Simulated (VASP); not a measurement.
Input of a VASP 6.6.1 run:

Contents of INCAR:

```
SYSTEM = Zn
PREC = Accurate ; ENCUT = 600
EDIFF = 1E-8 ; ISMEAR = -1
SIGMA = 0.05 ; LREAL = .False.
LASPH = .True. ; NELM = 60
ALGO = Fast ; ISIF = 3
LWAVE = .False. ; LCHARG = .False.
IBRION = 6 ; NFREE = 2
POTIM = 0.015 ; NSW = 1
```

File KPOINTS:

```
regular mesh
0
Gamma
  9 9 9
  0 0 0
```

Contents of POSCAR:

```
Zn
1.0
   -1.5690370000      1.5690370000      1.5690370000
    1.5690370000     -1.5690370000      1.5690370000
    1.5690370000      1.5690370000     -1.5690370000
Zn
1
Direct
    0.0000000000      0.0000000000      0.0000000000
```

Potentials or basis: VASP PAW LDA potentials, release 64 (Zn).

The run is started by

```sh
$ cat potpaw_LDA.64/Zn/POTCAR > POTCAR
$ mpirun -np 1 vasp_std > vasp.out
```

(1) Predict the elastic constants C11, C12, C44.

(2) Estimate the Voigt bulk modulus.

## Answers

(1) 62, 43, -26 GPa.

(2) 49 GPa.

On the elastic constants: the cell is under a tension of 8.3 GPa (a pressure of −8.3 GPa), the mean of the first three numbers on the first "in kB" line of OUTCAR. VASP's IBRION = 6 tables leave the pressure out of the nine constants of the upper-left block (C11, C12, …, C33). This is a convention, and it matters only for a stressed cell: the moduli and the test of stability need the slopes of stress against strain, which include it. So 8.3 GPa was taken from those nine, and the others, such as C44, are unchanged. That makes C11 62 GPa in place of 71, and the Voigt bulk modulus 49 GPa in place of 57.

Caveat: the cell is under stress, which shifts elastic constants; the elastic tensor has a negative eigenvalue, so either the cell is unstable as it stands or the mesh is too thin.

Run time: the LDA elastic-constant run behind this took 2.4 min (wall time) on one MPI rank of AMD EPYC 9R45 (Zen 5). The host was shared, so the time is rough.
